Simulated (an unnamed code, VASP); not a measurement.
**MgSe in VASP and in the unnamed code**

```
Mg Se
1.0
     0.00000    2.93566    2.93566
     2.93566    0.00000    2.93566
     2.93566    2.93566    0.00000
Mg Se
1 1
Direct
  0.00000 0.00000 0.00000
  0.25000 0.25000 0.25000
```

Alike in both runs: functional LDA; k mesh 8 × 8 × 8; no spin polarisation.

The unnamed code relaxed the structure, and its values are those at the end. VASP's run is a single point on that final structure, the one shown.

|  | VASP | unnamed code |
| --- | --- | --- |
| version | VASP 6.6.1 | unnamed code |
| potentials or method | VASP PAW LDA potentials, release 64 (Mg, Se), cutoff 600 eV | scalar-relativistic, plane waves, PAW |
| occupations | gaussian, width 0.01 eV | fixed |
| valence electrons in the cell | 8 | 26 |

|  | VASP | unnamed code | unnamed code less VASP |
| --- | --- | --- | --- |
| gap on the k mesh at the Fermi level (eV) | 2.57 | 2.55 | -0.019 |
| least direct gap on the mesh (eV) | 2.57 | 2.55 | -0.019 |
| pressure (GPa) | -0.2 | 0.0 | +0.16 |

LDA's correlation is that of Perdew and Zunger in VASP and of Perdew and Wang (1992) in the unnamed code. VASP's potentials hold 8 valence electrons a cell and the unnamed code's 26, so a difference there can come from the potentials and not from the codes.

Time and hardware:

|  | VASP | unnamed code |
| --- | --- | --- |
| wall time | not given | 8.3 s |
| run on | 1 core | 1 thread |
| processor | Intel Xeon 6975P-C (Granite Rapids) | not recorded |
| launch command | `mpirun -np 1 vasp_std > vasp.out` | `dft run input.yaml --threads 1 --pin off --max-ram 1228MiB --backend cpu --events-out ev --progress --plain --runs-dir out` |

Each run was timed once on a host shared with other jobs, which can slow it. The unnamed code's time covers its whole relaxation, of 2 steps. The unnamed code was a development build. These times show the scale of the cost.
